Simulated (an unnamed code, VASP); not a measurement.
**One calculation of Ge, two programs**

```xyz
16
Lattice="4.0731 0.0000 0.0000 -2.0366 3.5274 0.0000 0.0000 0.0000 26.5180" Properties=species:S:1:pos:R:3 pbc="T T T"
Ge    0.0000    0.0000    1.2450
Ge    0.0000    0.0000   14.5040
Ge    0.0000    0.0000   12.0140
Ge    0.0000    0.0000   25.2730
Ge    0.0000    2.3516    2.0681
Ge    2.0366    1.1758   15.3272
Ge    0.0000    2.3516   11.1909
Ge    2.0366    1.1758   24.4499
Ge    0.0000    2.3516    4.5555
Ge    2.0366    1.1758   17.8145
Ge    0.0000    2.3516    8.7035
Ge    2.0366    1.1758   21.9625
Ge    0.0000    2.3516   21.1410
Ge    2.0366    1.1758    7.8820
Ge    0.0000    2.3516   18.6360
Ge    2.0366    1.1758    5.3770
```

Alike in both runs: functional PBE; k mesh 6 × 6 × 1; occupations gaussian, width 0.1 eV; no spin polarisation.

The unnamed code relaxed the structure, and its values are those at the end. VASP's run is a single point on that final structure, the one shown.

|  | VASP | unnamed code |
| --- | --- | --- |
| version | VASP 6.6.1 | unnamed code |
| potentials or method | VASP PAW PBE potentials, release 64 (Ge_d) | scalar-relativistic, plane waves, PAW |
| plane-wave cutoff (eV) | 520 | 420 |
| valence electrons in the cell | 224 | 224 |

```csv
,VASP,unnamed code,unnamed code less VASP
pressure (GPa),0.2,0.3,+0.05
rms of the force components (eV/Å),0.004,0.004,+0.0001
```

Cost of the runs:

|  | unnamed code | VASP |
| --- | --- | --- |
| wall time | 109 s | not given |
| run on | 1 thread | 1 core |
| processor | Arm Neoverse V1 | Intel Xeon Platinum 8259CL (Skylake/Cascade Lake) |
| launch command | `dft run input.yaml --threads 1 --pin off --max-ram 2560MiB --backend cpu --events-out ev --progress --plain --runs-dir out` | `mpirun -np 1 vasp_std > vasp.out` |

Each time is that of a single run on a host shared with other jobs, which can slow it. The unnamed code's time covers its whole relaxation, of 4 steps. The unnamed code was a development build. These times show the scale of the cost.
